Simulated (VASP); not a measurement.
Write the native input for VASP 6.6.1 that does the following.

```
Task                   : electric field gradients
Functional             : PBEsol
Potentials or basis    : VASP PAW PBE potentials, release 64 (Ba_sv, Ti_sv, O_h)
Cutoff                 : 1000 eV
k mesh                 : 7 × 7 × 7
Occupations            : fermi-dirac, width 0.03 eV
Spin                   : no spin polarisation
Dipole correction      : no
Further INCAR settings : ALGO = Normal; EDIFF = 1e-08; NBANDS = 28
```

The structure of BaTiO3 lies in POSCAR:

```
BaTiO3
1.0
    3.9998000000      0.0000000000      0.0000000000
    0.0000000000      3.9998000000      0.0000000000
    0.0000000000      0.0000000000      4.0983600000
Ba Ti O
1 1 3
Direct
    0.0000000000      0.0000000000      0.0000000000
    0.5000000000      0.5000000000      0.5000000000
    0.5000000000      0.5000000000      0.0000000000
    0.5000000000      0.0000000000      0.5000000000
    0.0000000000      0.5000000000      0.5000000000
```

This cell differs from its parent crystal: zz strain of +2 %.

The input as run:

INCAR

```
PREC     = Accurate       # precision mode
ENCUT    = 1000           # plane-wave cutoff, eV
EDIFF    = 1E-8           # SCF threshold, eV
ISMEAR   = -1             # smearing method
SIGMA    = 0.03           # smearing width, eV
LREAL    = False          # projectors in reciprocal space
LASPH    = True           # aspherical terms in the spheres
NELM     = 120            # most SCF steps
ALGO     = Normal         # electronic algorithm
ISIF     = 2              # what is computed and relaxed
LWAVE    = False          # write WAVECAR
LCHARG   = False          # write CHGCAR
GGA      = PS             # functional
LEFG     = True         
NBANDS   = 28             # bands
GGA_COMPAT= False
```

KPOINTS

```
regular mesh
0
Gamma
  7 7 7
```

Potentials or basis: VASP PAW PBE potentials, release 64 (Ba_sv, Ti_sv, O_h).

Launch:

```console
$ cat potpaw_PBE.64/Ba_sv/POTCAR potpaw_PBE.64/Ti_sv/POTCAR potpaw_PBE.64/O_h/POTCAR > POTCAR
$ mpirun -np 1 vasp_std > vasp.out
```

Results of the run:

| Property | Result |
| --- | --- |
| Pressure | -5.7 GPa |
| Band gap on the k mesh | 1.70 eV (least direct gap 1.80 eV) |
| Largest electric field gradient by atom | Ba +4.9; Ti +20.3; O +32.2, +21.0 (each value once) V/Å² |

Caveat: the cell differs from its parent crystal (zz strain of +2 %); the cell stands under tension; without QUAD_EFG the Cq values of the log hold for a quadrupole moment of 1 mb, not for the nuclei; the PAW data sets were made with another functional, which shifts forces and pressure a little; spin-orbit coupling is left out, which moves the levels of the heavy elements.

Run time: 3 min on 1 thread of AMD EPYC 7R13 Processor (Zen 3), on a shared host, peak memory 0.36 GiB.
